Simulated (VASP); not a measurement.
# Sc2AlN2 (I-4m2) in VASP: single point with PBE

Aim: the single point of Sc2AlN2 with PBE.

Program: VASP 6.6.1. These are calculated values, not measurements. Logs are shortened: lines on timing, memory, paths and dates and some standing lists are left out, and cuts for length are marked.

### 1 The cell of the first run

Symmetry: I-4m2, No. 119, tetragonal system. Conventional cell: a = 5.130 Å, b = 5.130 Å, c = 7.735 Å, α = 90.00°, β = 90.00°, γ = 90.00°. Sc (site symmetry 2mm) has 3 N at 1.91 to 2.56 Å and 2 Al at 2.56 Å within 2.6 Å. Al (site symmetry -4m2) has 4 Sc at 2.56 Å and 4 N at 3.21 Å within 3.4 Å. Within 2.5 Å of N (site symmetry -4m2) lie 2 Sc at 1.91 Å. Within 3.4 Å of N (site symmetry -4m2) lie 4 Sc at 2.56 Å and 4 N at 3.21 Å.

The cell was generated, and may not be a known phase.

### 2 Single point, PBE

The input, INCAR:

```
PREC = Accurate ; ENCUT = 600
EDIFF = 1E-6 ; ISMEAR = 0
SIGMA = 0.2 ; LREAL = False
LASPH = True ; NELM = 120
ALGO = Normal ; ISIF = 2
LWAVE = False ; LCHARG = False
GGA = PE ; NBANDS = 26
GGA_COMPAT = False
```

The input, KPOINTS:

```
regular mesh
0
Gamma
  5 5 5
```

The input, POSCAR:

```
Sc2AlN2
1.0
   -2.5648884648      2.5648884648      3.8676951470
    2.5648884648     -2.5648884648      3.8676951470
    2.5648884648      2.5648884648     -3.8676951470
Sc Al N
2 1 2
Direct
   -0.0029106435      0.4970893565      0.5000000000
    0.5029106435      1.0029106435      0.5000000000
    0.0000000000      0.0000000000      0.0000000000
    0.7500000000      0.2500000000      0.5000000000
    0.5000000000      0.5000000000      0.0000000000
```

Potentials or basis: VASP PAW PBE potentials, release 64 (Sc_sv, Al, N).

Started as:

```
$ cat potpaw_PBE.64/Sc_sv/POTCAR potpaw_PBE.64/Al/POTCAR potpaw_PBE.64/N/POTCAR > POTCAR
$ mpirun -np 1 vasp_std > vasp.out
```

OUTCAR:

```text
PREC = Accurate
   ENCUT = 600
   EDIFF = 1E-6
   ISMEAR = 0
   LREAL = False
   LASPH = True
   NELM = 120
   ISIF = 2
   GGA = PE

 ion  position               nearest neighbor table
   1  0.997  0.497  0.500-   4 1.91   3 2.56   5 2.56   3 2.56   5 2.56
   2  0.503  0.003  0.500-   4 1.91   3 2.56   5 2.56   5 2.56   3 2.56
   3  0.000  0.000  0.000-   2 2.56   1 2.56   2 2.56   1 2.56
   4  0.750  0.250  0.500-   1 1.91   2 1.91
   5  0.500  0.500  0.000-   2 2.56   1 2.56   2 2.56   1 2.56

  LATTYP: Found a body centered tetragonal cell.
 ALAT       =     5.1297769296
 C/A-ratio  =     1.5079389221

  Lattice vectors:

 A1 = (  -2.5648884648,   2.5648884648,   3.8676951470)
 A2 = (   2.5648884648,  -2.5648884648,   3.8676951470)
 A3 = (   2.5648884648,   2.5648884648,  -3.8676951470)

Analysis of symmetry for initial positions (statically):
=====================================================================
 Subroutine PRICEL returns:
 Original cell was already a primitive cell.

 Routine SETGRP: Setting up the symmetry group for a
 body centered tetragonal supercell.

 Subroutine GETGRP returns: Found  8 space group operations
 (whereof  8 operations were pure point group operations)
 out of a pool of 16 trial point group operations.

The static configuration has the point symmetry D_2d.

Analysis of symmetry for dynamics (positions and initial velocities):
=====================================================================
 Subroutine PRICEL returns:
 Original cell was already a primitive cell.

 Routine SETGRP: Setting up the symmetry group for a
 body centered tetragonal supercell.

 Subroutine GETGRP returns: Found  8 space group operations
 (whereof  8 operations were pure point group operations)
 out of a pool of 16 trial point group operations.

The dynamic configuration has the point symmetry D_2d.

 Subroutine INISYM returns: Found  8 space group operations
 (whereof  8 operations are pure point group operations),
 and found     1 'primitive' translations

----------------------------------------------------------------------------------------

                                     Primitive cell

  volume of cell :     101.7769

  direct lattice vectors                    reciprocal lattice vectors
    -2.564888465  2.564888465  3.867695147     0.000000000  0.194940251  0.129275959
     2.564888465 -2.564888465  3.867695147     0.194940251  0.000000000  0.129275959
     2.564888465  2.564888465 -3.867695147     0.194940251  0.194940251  0.000000000

  length of vectors
     5.302487287  5.302487287  5.302487287     0.233910186  0.233910186  0.275687146

  position of ions in fractional coordinates (direct lattice)
     0.997089356  0.497089356  0.500000000
     0.502910644  0.002910644  0.500000000
     0.000000000  0.000000000  0.000000000
     0.750000000  0.250000000  0.500000000
     0.500000000  0.500000000  0.000000000

  ion indices of the primitive-cell ions
   primitive index   ion index
                 1           1
                 2           2
                 3           3
                 4           4
                 5           5

----------------------------------------------------------------------------------------

 KPOINTS: regular mesh

Automatic generation of k-mesh.
 Grid dimensions read from file:
 generate k-points for:    5    5    5

 Generating k-lattice:

  Cartesian coordinates                     Fractional coordinates (reciprocal lattice)
     0.000000000  0.038988050  0.025855192     0.200000000  0.000000000  0.000000000
     0.038988050  0.000000000  0.025855192     0.000000000  0.200000000  0.000000000
     0.038988050  0.038988050  0.000000000     0.000000000  0.000000000  0.200000000

  Length of vectors
     0.046782037  0.046782037  0.055137429

  Shift w.r.t. Gamma in fractional coordinates (k-lattice)
     0.000000000  0.000000000  0.000000000

 Subroutine IBZKPT returns following result:
 ===========================================

 Found     18 irreducible k-points:

 Following reciprocal coordinates:
            Coordinates               Weight
  0.000000  0.000000  0.000000      1.000000
  0.200000 -0.000000  0.000000      8.000000
  0.400000  0.000000 -0.000000      8.000000
  0.200000  0.200000  0.000000      8.000000
  0.400000  0.200000  0.000000     16.000000
 -0.400000  0.200000 -0.000000     16.000000
[... 10 lines left out ...]
 -0.400000  0.400000  0.400000      4.000000
 -0.400000 -0.400000  0.400000      2.000000
   k-points           NKPTS =     18   k-points in BZ     NKDIM =     18   number of bands    NBANDS=     26
   number of dos      NEDOS =    301   number of ions     NIONS =      5
   total plane-waves  NPLWV =  74088
   dimension x,y,z NGX =    42 NGY =   42 NGZ =   42
   dimension x,y,z NGXF=    84 NGYF=   84 NGZF=   84
   ions per type =               2   1   2
   NGX,Y,Z   is equivalent  to a cutoff of  13.17, 13.17, 13.17 a.u.
   NGXF,Y,Z  is equivalent  to a cutoff of  26.34, 26.34, 26.34 a.u.
 SYSTEM =  unknown system
   PREC   = accura    normal or accurate (medium, high low for compatibility)
   ISTART =      0    job   : 0-new  1-cont  2-samecut
   ICHARG =      2    charge: 1-file 2-atom 10-const
   ISPIN  =      1    spin polarized calculation?
   LNONCOLLINEAR =      F non collinear calculations
   LSORBIT =      F    spin-orbit coupling
   LASPH  =      T    aspherical Exc in radial PAW
   ENCUT  =  600.0 eV  44.10 Ry    6.64 a.u.  10.59 10.59 10.59*2*pi/ulx,y,z
   NELM   =    120;   NELMIN=  2; NELMDL= -5     # of ELM steps
   EDIFF  = 0.1E-05   stopping-criterion for ELM
   LREAL  =      F    real-space projection
   EDIFFG = 0.1E-04   stopping-criterion for IOM
   NSW    =      0    number of steps for IOM
   IBRION =     -1    ionic relax: 0-MD 1-quasi-New 2-CG
   NFREE  =      0    steps in history (QN), initial steepest desc. (CG)
   ISIF   =      2    stress and relaxation
   ISYM   =      2    0-nonsym 1-usesym 2-fastsym
   POTIM  = 0.5000    time-step for ionic-motion
   TEBEG  =    0.0;   TEEND  =   0.0 temperature during run
   PSTRESS=    0.0 pullay stress
   NELECT =      35.0000    total number of electrons
   NUPDOWN=      -1.0000    fix difference up-down
   EMIN   =  10.00;   EMAX   =-10.00  energy-range for DOS
   EFERMI =   0.00;   METHOD = LEGACY
   ISMEAR =     0;   SIGMA  =   0.20  broadening in eV -4-tet -1-fermi 0-gaus
   EFERMI_NEDOS =   21; number of points for ismear=-14 and -15
   IALGO  =     38    algorithm
   IMIX   =      4    mixing-type and parameters
     AMIX     =   0.40;   BMIX     =  1.00
     AMIX_MAG =   1.60;   BMIX_MAG =  1.00
  volume/ion in A,a.u.               =      20.36       137.36
  Fermi-wavevector in a.u.,A,eV,Ry     =   1.146959  2.167438 17.898658  1.315514
  Thomas-Fermi vector in A             =   2.283641
   LORBIT       =      0    0 simple, 1 ext, 2 COOP (PROOUT), +10 PAW based schemes
   GGA     = PE    functional components
   LHFCALC =     F    Hartree Fock is set to
   AEXX    =    0.0000 exact exchange contribution
   IVDW    =     0    specifies the selected vdW correction
   LEPSILON=     F    determine dielectric tensor
   LRPA    =     F    only Hartree local field effects (RPA)
 non-spin polarized calculation
 Gauss-broadening in eV      SIGMA  =   0.20
  energy-cutoff  :      600.00
  volume of cell :      101.78
 maximum number of plane-waves:      3408
 NGX is ok and might be reduce to    42

 number of electron      35.0000001 magnetization

 Free energy of the ion-electron system (eV)
  ---------------------------------------------------
  ext. energy  EPLUGINS =         0.00000000
  ---------------------------------------------------
  free energy    TOTEN  =       -29.84574119 eV

  energy without entropy =      -29.76229511  energy(sigma->0) =      -29.80401815

 E-fermi :   2.2164     XC(G=0):  -8.9768

 val. band max:        2.1987120921   @ k =  -0.4000   0.2000  -0.0000
 cond. band min:       2.2409342988   @ k =  -0.4000   0.4000   0.2000
 fundamental gap:      0.0422222067
 Fermi energy:         2.2163668684

 k-point     1 :       0.0000    0.0000    0.0000
  band No.  band energies     occupation
      1     -46.2934      2.00000
      2     -46.2789      2.00000
      3     -25.1222      2.00000
      4     -25.1222      2.00000
      5     -25.1063      2.00000
      6     -25.0291      2.00000
[... 18 lines left out ...]
     25       5.5442      0.00000
     26       6.1762      0.00000

 k-point     2 :       0.2000   -0.0000    0.0000
  band No.  band energies     occupation
      1     -46.2920      2.00000
      2     -46.2802      2.00000
      3     -25.1227      2.00000
      4     -25.1208      2.00000
      5     -25.1042      2.00000
      6     -25.0319      2.00000
[... 18 lines left out ...]
     25       5.9896      0.00000
     26       6.2194      0.00000

 k-point     3 :       0.4000    0.0000   -0.0000
  band No.  band energies     occupation
      1     -46.2884      2.00000
      2     -46.2837      2.00000
      3     -25.1234      2.00000
      4     -25.1183      2.00000
      5     -25.1005      2.00000
      6     -25.0367      2.00000
[... 18 lines left out ...]
     25       6.3768      0.00000
     26       6.5521      0.00000

 k-point     4 :       0.2000    0.2000    0.0000
  band No.  band energies     occupation
      1     -46.2903      2.00000
      2     -46.2818      2.00000
      3     -25.1402      2.00000
      4     -25.1036      2.00000
      5     -25.0995      2.00000
      6     -25.0376      2.00000
[... 18 lines left out ...]
     25       6.4017      0.00000
     26       6.5173      0.00000
[... 322 lines left out ...]
      1     -46.2924      2.00000
      2     -46.2799      2.00000
      3     -25.1230      2.00000
      4     -25.1230      2.00000
      5     -25.0987      2.00000
      6     -25.0382      2.00000
[... 18 lines left out ...]
     25       6.1280      0.00000
     26       6.2845      0.00000

 k-point    17 :      -0.4000    0.4000    0.4000
  band No.  band energies     occupation
      1     -46.2892      2.00000
      2     -46.2829      2.00000
      3     -25.1244      2.00000
      4     -25.1225      2.00000
      5     -25.1224      2.00000
      6     -25.0163      2.00000
[... 18 lines left out ...]
     25       6.3001      0.00000
     26       6.4975      0.00000

 k-point    18 :      -0.4000   -0.4000    0.4000
  band No.  band energies     occupation
      1     -46.2907      2.00000
      2     -46.2816      2.00000
      3     -25.1243      2.00000
      4     -25.1243      2.00000
      5     -25.1187      2.00000
      6     -25.0202      2.00000
[... 18 lines left out ...]
     25       6.3559      0.00000
     26       6.3563      0.00000

------------------------ aborting loop because EDIFF is reached ----------------------------------------

  FORCE on cell =-STRESS in cart. coord.  units (eV):
  Direction    XX          YY          ZZ          XY          YZ          ZX
  --------------------------------------------------------------------------------------
  -------------------------------------------------------------------------------------
  Total        0.1167187      0.1167187      0.3971277      0.0000000      0.0000000      0.0000000
  in kB        1.8373920      1.8373920      6.2516058      0.0000000      0.0000000      0.0000000
  external PRESSURE =       3.3087966 kB  Pullay stress =       0.0000000 kB

 VOLUME and BASIS-vectors are now :
 -----------------------------------------------------------------------------
  energy-cutoff  :      600.00
  volume of cell :      101.78
      direct lattice vectors                 reciprocal lattice vectors
    -2.564888465  2.564888465  3.867695147     0.000000000  0.194940251  0.129275959
     2.564888465 -2.564888465  3.867695147     0.194940251  0.000000000  0.129275959
     2.564888465  2.564888465 -3.867695147     0.194940251  0.194940251  0.000000000

 POSITION                                       TOTAL-FORCE (eV/Angst)
 -----------------------------------------------------------------------------------
     -0.00000      2.56489      3.84518         0.000000     -0.000000      0.086288
      0.00000      2.56489      0.02251         0.000000     -0.000000     -0.086288
      0.00000      0.00000      0.00000        -0.000000      0.000000      0.000000
      0.00000      2.56489      1.93385        -0.000000      0.000000      0.000000
      0.00000      0.00000      3.86770        -0.000000      0.000000     -0.000000
 -----------------------------------------------------------------------------------
    total drift:                                0.000000     -0.000000     -0.000000

  FREE ENERGIE OF THE ION-ELECTRON SYSTEM (eV)
  ---------------------------------------------------
  free  energy   TOTEN  =       -29.8457411888 eV

  energy  without entropy=      -29.7622951135  energy(sigma->0) =      -29.80401815
```

It took 1.8 min on 1 thread of Intel Xeon 8481C, shared host; peak memory 0.28 GiB.

What came out:

```
Free energy            : -29.8457 eV
Pressure               : 0.3 GPa
Largest force          : 0.086 eV/Å
Band gap on the k mesh : zero (an odd number of electrons rules out a gap without spin polarisation)
```

Forces in eV/Å, atoms in the order of the input:
```
Sc   0.000  0.000  0.086
Sc   0.000  0.000 -0.086
Al   0.000  0.000  0.000
N    0.000  0.000  0.000
N    0.000  0.000  0.000
```

Stress tensor (GPa, compression positive):
```
0.18 0.00 0.00
0.00 0.18 0.00
0.00 0.00 0.63
```

The gap in the log of VASP goes by the Fermi energy; the results here count the filled bands.